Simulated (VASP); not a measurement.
Input of a VASP 6.6.1 run:

Contents of INCAR:

```
SYSTEM = ZnSe
PREC     = Accurate       ! precision mode
ENCUT    = 600            ! plane-wave cutoff, eV
EDIFF    = 1E-8           ! SCF threshold, eV
ISMEAR   = 0              ! smearing method
SIGMA    = 0.01           ! smearing width, eV
LREAL    = .False.        ! projectors in reciprocal space
LASPH    = .True.         ! aspherical terms in the spheres
NELM     = 60             ! most SCF steps
ALGO     = Normal         ! electronic algorithm
ISIF     = 3              ! what is computed and relaxed
LWAVE    = .False.        ! write WAVECAR
LCHARG   = .False.        ! write CHGCAR
GGA      = PS             ! functional
NBANDS   = 16             ! bands
IBRION   = 6              ! ionic algorithm
NFREE    = 2            
POTIM    = 0.015          ! step
NSW      = 1              ! ionic steps
```

The input KPOINTS:

```
Automatic mesh
0
Gamma
  8 8 8
  0 0 0
```

The input POSCAR:

```
ZnSe
1.0
    0.0000000000      2.5856521807      2.5856521807
    2.5856521807      0.0000000000      2.5856521807
    2.5856521807      2.5856521807      0.0000000000
Zn Se
1 1
Direct
    0.0000000000      0.0000000000      0.0000000000
    0.7500000000      0.7500000000      0.7500000000
```

Potentials or basis: VASP PAW PBE potentials, release 64 (Zn, Se).

Command:

```sh
$ cat potpaw_PBE.64/Zn/POTCAR potpaw_PBE.64/Se/POTCAR > POTCAR
$ mpirun -np 1 vasp_std > vasp.out
```

Problem. What does it give for the elastic constants C11, C12, C44?

Solution. 197, 183, 25 GPa.

Problem. What does it give for the Voigt bulk modulus?

Solution. 187 GPa.

Problem. What does it give for the highest phonon frequency at Γ, LO-TO splitting left out?

Solution. 315 cm⁻¹.

Phonon frequencies in cm⁻¹ (negative: imaginary):
```csv
q point,frequencies
"(0.000, 0.000, 0.000)",0 0 0 315 315 315
```

Note on the elastic constants: the cell is under a pressure of 30.6 GPa, the mean of the first three numbers on the first "in kB" line of OUTCAR. With IBRION = 6, VASP's tables follow a convention in which the nine constants of the upper-left block (C11, C12, …, C33) lack the cell's pressure, while stability, moduli and sound speeds follow from the slopes of stress against strain, which include it. So 30.6 GPa was added to those nine, and the others, such as C44, are unchanged. That makes C11 197 GPa in place of 166, and the Voigt bulk modulus 187 GPa in place of 157.

Caveat: the cell is under stress, which shifts elastic constants; the PAW data sets were made with another functional, which shifts forces and pressure a little.

Cost: the PBEsol elastic-constant run behind this (2 atoms in its input) took 14 min of wall time on one MPI rank of Intel Xeon 8259CL. The host was shared with other jobs.
